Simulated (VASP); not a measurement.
Runs of VASP 6.6.1 on CoCuBr3. The structure is that of space group Pm-3m (No. 221), or close to it. The cells are those of the table. 

| task | cell | k mesh | cutoff (eV) | gap on the mesh (eV) | pressure (GPa) | moment (μB) |
| --- | --- | --- | --- | --- | --- | --- |
| relaxation of cell and atoms | relaxed from a = 4.732 Å, 5 atoms | 4 × 4 × 4 | 600 | none | 0.1 | 2.49 |
| single point | a = 4.732 Å, 5 atoms | 4 × 4 × 4 | 520 | none | 10.5 | 2.50 |
| single point | a = 5.018 Å, 5 atoms | 8 × 8 × 8 | 520 | none | (a) | 2.50 |
| single point | a = 5.018 Å, 5 atoms | 4 × 4 × 4 | 520 | none | 0.2 | 2.49 |

Alike in all rows: level PBE; potentials or basis VASP PAW PBE potentials, release 64 (Co, Cu, Br); spin collinear, ferromagnetic start; smearing gaussian 0.1 eV.

Task: Estimate the missing entries.

Result: (a) 0.0.

Caveats: semilocal functionals often make such compounds metallic where correlation or magnetic order opens a gap, which also shifts bond lengths; the cell stands under pressure (at least some runs).

A k mesh can miss the band edges, and the runs leave out spin-orbit coupling on Br.

A gap of «none» marks levels without a gap at the run's occupations.

Wall times with 5 atoms in the input: PBE single point (3 runs), 50 s to 4.9 min each; PBE cell relaxation, 3 min. They ran on one MPI rank of Intel Xeon 6975P-C (Granite Rapids). Launch command: `mpirun -np 1 vasp_std > vasp.out`. This isn't a like-for-like benchmark. The hosts were shared with other jobs.
